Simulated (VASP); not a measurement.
# Zn7NiO8 (P1) in VASP: single point with PBEsol+U

Aim: the single point of Zn7NiO8 with PBEsol+U.

Program: VASP 6.6.1. These are calculated values, not measurements. Logs are shortened: lines on timing, memory, paths and dates and some standing lists are left out, and cuts for length are marked.

### Step 1. The cell of the first run

The typed cell holds 16 atoms: a = 6.499 Å, b = 6.499 Å, c = 5.204 Å, α = 90.00°, β = 90.00°, γ = 120.00°.

### Step 2. Single point, PBEsol+U

File INCAR:

```
SYSTEM = Zn7NiO8
ALGO = Normal
EDIFF = 1E-6
ENCUT = 600
GGA = PS
GGA_COMPAT = .FALSE.
ISIF = 2
ISMEAR = 0
LASPH = .TRUE.
LCHARG = .FALSE.
LDAU = .TRUE.
LDAUJ = 0 0 0
LDAUL = 2 -1 -1
LDAUPRINT = 1
LDAUTYPE = 2
LDAUU = 5 0 0
LMAXMIX = 4
LREAL = .FALSE.
LWAVE = .FALSE.
NBANDS = 85
NELM = 200
PREC = Accurate
SIGMA = 0.05
```

File KPOINTS:

```
k-points
0
G
  3 3 3
  0 0 0
```

File POSCAR:

```
Zn7NiO8
1.0
    6.4988000000      0.0000000000      0.0000000000
   -3.2494000000      5.6281259000      0.0000000000
    0.0000000000      0.0000000000      5.2038000000
Ni Zn O
1 7 8
Direct
    0.1711442436      0.3442265405      0.9975657903
    0.1661220122      0.8365698428      0.0018530379
    0.6645900017      0.3286368664      0.0023652535
    0.6718986025      0.8343260602      0.0020780847
    0.3311933709      0.1653279439      0.5024117848
    0.3342082784      0.6668941578      0.4978944448
    0.8339697659      0.1641074406      0.5024586541
    0.8326818106      0.6628881811      0.5020889333
    0.1657110147      0.3316908470      0.3781868411
    0.1653369365      0.8320397833      0.3823755958
    0.6649576754      0.3288387269      0.3841259942
    0.6680943232      0.8311624173      0.3825016027
    0.3296106679      0.1684205842      0.8847626390
    0.3422667509      0.6824623194      0.8773912892
    0.8367368367      0.1657468211      0.8848614703
    0.8327290527      0.6622660622      0.8830653240
```

Potentials or basis: VASP PAW PBE potentials, release 64 (Ni, Zn, O).

Launch:

```console
$ cat potpaw_PBE.64/Ni/POTCAR potpaw_PBE.64/Zn/POTCAR potpaw_PBE.64/O/POTCAR > POTCAR
$ mpirun -np 1 vasp_std > vasp.out
```

OUTCAR:

```text
SYSTEM = Zn7NiO8
   EDIFF = 1E-6
   ENCUT = 600
   GGA = PS
   ISIF = 2
   ISMEAR = 0
   LASPH = .TRUE.
   LREAL = .FALSE.
   NELM = 200
   PREC = Accurate

 ion  position               nearest neighbor table
   1  0.171  0.344  0.998-  13 1.97  15 1.97   9 1.98  14 2.00
   2  0.166  0.837  0.002-  13 1.96  14 1.97  16 1.98  10 1.98
   3  0.665  0.329  0.002-  16 1.98  15 1.98  13 1.98  11 1.99
   4  0.672  0.834  0.002-  15 1.96  14 1.97  16 1.97  12 1.98
   5  0.331  0.165  0.502-   9 1.98  11 1.98  10 1.98  13 1.99
   6  0.334  0.667  0.498-  12 1.97  10 1.97  14 1.98   9 1.99
[... 8 lines left out ...]
  15  0.837  0.166  0.885-   4 1.96   1 1.97   3 1.98   7 1.99
  16  0.833  0.662  0.883-   4 1.97   2 1.98   3 1.98   8 1.98

  LATTYP: Found a hexagonal cell.
 ALAT       =     6.4988000000
 C/A-ratio  =     0.8007324429

  Lattice vectors:

 A1 = (   6.4988000000,   0.0000000000,   0.0000000000)
 A2 = (  -3.2494000000,   5.6281259000,   0.0000000000)
 A3 = (   0.0000000000,   0.0000000000,   5.2038000000)

Analysis of symmetry for initial positions (statically):
=====================================================================
 Subroutine PRICEL returns:
 Original cell was already a primitive cell.

 Routine SETGRP: Setting up the symmetry group for a
 hexagonal supercell.

 Subroutine GETGRP returns: Found  1 space group operations
 (whereof  1 operations were pure point group operations)
 out of a pool of 24 trial point group operations.

The static configuration has the point symmetry C_1 .

Analysis of symmetry for dynamics (positions and initial velocities):
=====================================================================
 Subroutine PRICEL returns:
 Original cell was already a primitive cell.

 Routine SETGRP: Setting up the symmetry group for a
 hexagonal supercell.

 Subroutine GETGRP returns: Found  1 space group operations
 (whereof  1 operations were pure point group operations)
 out of a pool of 24 trial point group operations.

The dynamic configuration has the point symmetry C_1 .

 Subroutine INISYM returns: Found  1 space group operations
 (whereof  1 operations are pure point group operations),
 and found     1 'primitive' translations

----------------------------------------------------------------------------------------

                                     Primitive cell

  volume of cell :     190.3345

  direct lattice vectors                    reciprocal lattice vectors
     6.498800000  0.000000000  0.000000000     0.153874561  0.088839519  0.000000000
    -3.249400000  5.628125900  0.000000000     0.000000000  0.177679039  0.000000000
     0.000000000  0.000000000  5.203800000     0.000000000  0.000000000  0.192167262

  length of vectors
     6.498800000  6.498800005  5.203800000     0.177679039  0.177679039  0.192167262

  position of ions in fractional coordinates (direct lattice)
     0.171144244  0.344226541  0.997565790
     0.166122012  0.836569843  0.001853038
     0.664590002  0.328636866  0.002365254
     0.671898603  0.834326060  0.002078085
     0.331193371  0.165327944  0.502411785
     0.334208278  0.666894158  0.497894445
[... 8 lines left out ...]
     0.836736837  0.165746821  0.884861470
     0.832729053  0.662266062  0.883065324

  ion indices of the primitive-cell ions
   primitive index   ion index
                 1           1
                 2           2
                 3           3
                 4           4
                 5           5
[... 62 lines left out ...]
 SYSTEM =  Zn7NiO8
   PREC   = accura    normal or accurate (medium, high low for compatibility)
   ISTART =      0    job   : 0-new  1-cont  2-samecut
   ICHARG =      2    charge: 1-file 2-atom 10-const
   ISPIN  =      1    spin polarized calculation?
   LNONCOLLINEAR =      F non collinear calculations
   LSORBIT =      F    spin-orbit coupling
   LASPH  =      T    aspherical Exc in radial PAW
   ENCUT  =  600.0 eV  44.10 Ry    6.64 a.u.  12.98 12.98 10.39*2*pi/ulx,y,z
   NELM   =    200;   NELMIN=  2; NELMDL= -5     # of ELM steps
   EDIFF  = 0.1E-05   stopping-criterion for ELM
   LREAL  =      F    real-space projection
   EDIFFG = 0.1E-04   stopping-criterion for IOM
   NSW    =      0    number of steps for IOM
   IBRION =     -1    ionic relax: 0-MD 1-quasi-New 2-CG
   NFREE  =      0    steps in history (QN), initial steepest desc. (CG)
   ISIF   =      2    stress and relaxation
   ISYM   =      2    0-nonsym 1-usesym 2-fastsym
   POTIM  = 0.5000    time-step for ionic-motion
   TEBEG  =    0.0;   TEEND  =   0.0 temperature during run
   PSTRESS=    0.0 pullay stress
   NELECT =     142.0000    total number of electrons
   NUPDOWN=      -1.0000    fix difference up-down
   EMIN   =  10.00;   EMAX   =-10.00  energy-range for DOS
   EFERMI =   0.00;   METHOD = LEGACY
   ISMEAR =     0;   SIGMA  =   0.05  broadening in eV -4-tet -1-fermi 0-gaus
   EFERMI_NEDOS =   21; number of points for ismear=-14 and -15
   IALGO  =     38    algorithm
   IMIX   =      4    mixing-type and parameters
     AMIX     =   0.40;   BMIX     =  1.00
     AMIX_MAG =   1.60;   BMIX_MAG =  1.00
  volume/ion in A,a.u.               =      11.90        80.28
  Fermi-wavevector in a.u.,A,eV,Ry     =   1.484790  2.805847 29.995430  2.204602
  Thomas-Fermi vector in A             =   2.598283
   LORBIT       =      0    0 simple, 1 ext, 2 COOP (PROOUT), +10 PAW based schemes
 LDA+U is selected, type is set to LDAUTYPE =  2
   angular momentum for each species LDAUL =     2   -1   -1
   U (eV)           for each species LDAUU =   5.0  0.0  0.0
   J (eV)           for each species LDAUJ =   0.0  0.0  0.0
   GGA     = PS    functional components
   LHFCALC =     F    Hartree Fock is set to
   AEXX    =    0.0000 exact exchange contribution
   IVDW    =     0    specifies the selected vdW correction
   LEPSILON=     F    determine dielectric tensor
   LRPA    =     F    only Hartree local field effects (RPA)
 non-spin polarized calculation
 Gauss-broadening in eV      SIGMA  =   0.05
  energy-cutoff  :      600.00
  volume of cell :      190.33
 maximum number of plane-waves:      6375
 NGX is ok and might be reduce to    54

atom =   1  type =  1  l = 2

 onsite density matrix

spin component  1

  0.9823 -0.0084  0.0176  0.0046 -0.0106
 -0.0084  0.8790  0.2132 -0.0036 -0.1194
  0.0176  0.2132  0.5348  0.0085  0.2640
  0.0046 -0.0036  0.0085  0.9810 -0.0050
 -0.0106 -0.1194  0.2640 -0.0050  0.8243

spin component  2

  0.9823 -0.0084  0.0176  0.0046 -0.0106
 -0.0084  0.8790  0.2132 -0.0036 -0.1194
  0.0176  0.2132  0.5348  0.0085  0.2640
  0.0046 -0.0036  0.0085  0.9810 -0.0050
 -0.0106 -0.1194  0.2640 -0.0050  0.8243

 occupancies and eigenvectors

  o =  0.2782  v =  0.0313  0.3769 -0.7980  0.0148  0.4689  0.0000  0.0000  0.0000  0.0000  0.0000      0.0000  0.0000  0.0000  0.0000  0.0000  0.0000  0.0000  0.0000  0.0000  0.0000
  o =  0.2782  v =  0.0000  0.0000  0.0000  0.0000  0.0000  0.0313  0.3769 -0.7980  0.0148  0.4689      0.0000  0.0000  0.0000  0.0000  0.0000  0.0000  0.0000  0.0000  0.0000  0.0000
  o =  0.9740  v = -0.0072 -0.7161  0.0696  0.0389  0.6934  0.0000  0.0000  0.0000  0.0000  0.0000      0.0000  0.0000  0.0000  0.0000  0.0000  0.0000  0.0000  0.0000  0.0000  0.0000
  o =  0.9740  v =  0.0000  0.0000  0.0000  0.0000  0.0000 -0.0072 -0.7161  0.0696  0.0389  0.6934      0.0000  0.0000  0.0000  0.0000  0.0000  0.0000  0.0000  0.0000  0.0000  0.0000
  o =  0.9770  v =  0.0000  0.0000  0.0000  0.0000  0.0000 -0.6408  0.0057 -0.0322  0.7660 -0.0406      0.0000  0.0000  0.0000  0.0000  0.0000  0.0000  0.0000  0.0000  0.0000  0.0000
  o =  0.9770  v = -0.6408  0.0057 -0.0322  0.7660 -0.0406  0.0000  0.0000  0.0000  0.0000  0.0000      0.0000  0.0000  0.0000  0.0000  0.0000  0.0000  0.0000  0.0000  0.0000  0.0000
  o =  0.9851  v =  0.0000  0.0000  0.0000  0.0000  0.0000  0.0403 -0.5873 -0.5965 -0.0159 -0.5453      0.0000  0.0000  0.0000  0.0000  0.0000  0.0000  0.0000  0.0000  0.0000  0.0000
  o =  0.9851  v =  0.0403 -0.5873 -0.5965 -0.0159 -0.5453  0.0000  0.0000  0.0000  0.0000  0.0000      0.0000  0.0000  0.0000  0.0000  0.0000  0.0000  0.0000  0.0000  0.0000  0.0000
  o =  0.9871  v =  0.7660  0.0135  0.0378  0.6413 -0.0179  0.0000  0.0000  0.0000  0.0000  0.0000      0.0000  0.0000  0.0000  0.0000  0.0000  0.0000  0.0000  0.0000  0.0000  0.0000
  o =  0.9871  v =  0.0000  0.0000  0.0000  0.0000  0.0000  0.7660  0.0135  0.0378  0.6413 -0.0179      0.0000  0.0000  0.0000  0.0000  0.0000  0.0000  0.0000  0.0000  0.0000  0.0000

 number of electron     142.0000023 magnetization

 Free energy of the ion-electron system (eV)
  ---------------------------------------------------
  ext. energy  EPLUGINS =         0.00000000
  ---------------------------------------------------
  free energy    TOTEN  =       -76.42700691 eV

  energy without entropy =      -76.42699853  energy(sigma->0) =      -76.42700272

 E-fermi :   2.0545     XC(G=0): -11.1796

 val. band max:        1.9370058328   @ k =   0.0000   0.0000   0.0000
 cond. band min:       2.1719328444   @ k =   0.0000   0.0000   0.0000
 fundamental gap:      0.2349270116
 Fermi energy:         2.0544693694

 k-point     1 :       0.0000    0.0000    0.0000
  band No.  band energies     occupation
      1     -16.6789      2.00000
      2     -16.0680      2.00000
      3     -15.9902      2.00000
      4     -15.9639      2.00000
      5     -15.9037      2.00000
      6     -15.7798      2.00000
[... 1193 lines left out ...]
     82       9.4424      0.00000
     83      10.1374      0.00000
 [bands above 83 left out]

------------------------ aborting loop because EDIFF is reached ----------------------------------------

  FORCE on cell =-STRESS in cart. coord.  units (eV):
  Direction    XX          YY          ZZ          XY          YZ          ZX
  --------------------------------------------------------------------------------------
  -------------------------------------------------------------------------------------
  Total       -1.3290504     -3.5644445     -3.8523431     -0.0938066     -2.1460451     -0.1183232
  in kB      -11.1875363    -30.0043942    -32.4278361     -0.7896346    -18.0647458     -0.9960085
  external PRESSURE =     -24.5399222 kB  Pullay stress =       0.0000000 kB

 VOLUME and BASIS-vectors are now :
 -----------------------------------------------------------------------------
  energy-cutoff  :      600.00
  volume of cell :      190.33
      direct lattice vectors                 reciprocal lattice vectors
     6.498800000  0.000000000  0.000000000     0.153874561  0.088839519  0.000000000
    -3.249400000  5.628125900  0.000000000     0.000000000  0.177679039  0.000000000
     0.000000000  0.000000000  5.203800000     0.000000000  0.000000000  0.192167262

 POSITION                                       TOTAL-FORCE (eV/Angst)
 -----------------------------------------------------------------------------------
     -0.00630      1.93735      5.19113        -0.062395     -0.249864      0.760597
     -1.63876      4.70832      0.00964         0.002579     -0.067009     -0.036097
      3.25116      1.84961      0.01231        -0.006961     -0.038612     -0.057260
      1.65548      4.69569      0.01081        -0.004685     -0.065325     -0.028983
      1.61514      0.93049      2.61445         0.041941     -0.026437      0.074094
      0.00495      3.75336      2.59094        -0.008790      0.098460      0.003528
[... 8 lines left out ...]
      4.89921      0.93284      4.60464        -0.113423      0.603506      0.281029
      3.25977      3.72732      4.59530         0.000777      0.031914      0.006686
 -----------------------------------------------------------------------------------
    total drift:                               -0.000662      0.003028     -0.000458

  FREE ENERGIE OF THE ION-ELECTRON SYSTEM (eV)
  ---------------------------------------------------
  free  energy   TOTEN  =       -76.4270069093 eV

  energy  without entropy=      -76.4269985308  energy(sigma->0) =      -76.42700272
```

Wall time 47 min (1 thread of Intel Xeon 8259CL, shared host); peak memory 0.48 GiB.

What came out:

```yaml
Free_energy: -76.4270 eV
Pressure: -2.5 GPa
Largest_force: 1.029 eV/Å
Band_gap_on_the_k_mesh: 0.23 eV
```

Forces on the atoms (eV/Å):
```
Ni  -0.062 -0.250  0.761
Zn   0.003 -0.067 -0.036
Zn  -0.007 -0.039 -0.057
Zn  -0.005 -0.065 -0.029
Zn   0.042 -0.026  0.074
Zn  -0.009  0.098  0.004
Zn  -0.039 -0.011  0.069
Zn   0.000 -0.034  0.020
O   -0.017 -0.405 -0.945
O    0.006  0.042  0.011
O   -0.001  0.009  0.000
O   -0.001  0.034  0.009
O    0.233  0.496  0.235
O   -0.030 -0.417 -0.403
O   -0.113  0.604  0.281
O    0.001  0.032  0.007
```

Stress tensor (GPa, compression positive):
```
-1.12 -0.08 -0.10
-0.08 -3.00 -1.81
-0.10 -1.81 -3.24
```

Eigenvalues of the final occupation matrices:
```
    site  spin  trace               eigenvalues
site 1 d     1   4.20  0.28 0.97 0.98 0.99 0.99
site 1 d     2   4.20  0.28 0.97 0.98 0.99 0.99
```

Caveat: the PAW data sets were made with another functional, which shifts forces and pressure a little; the run has no spin polarisation.
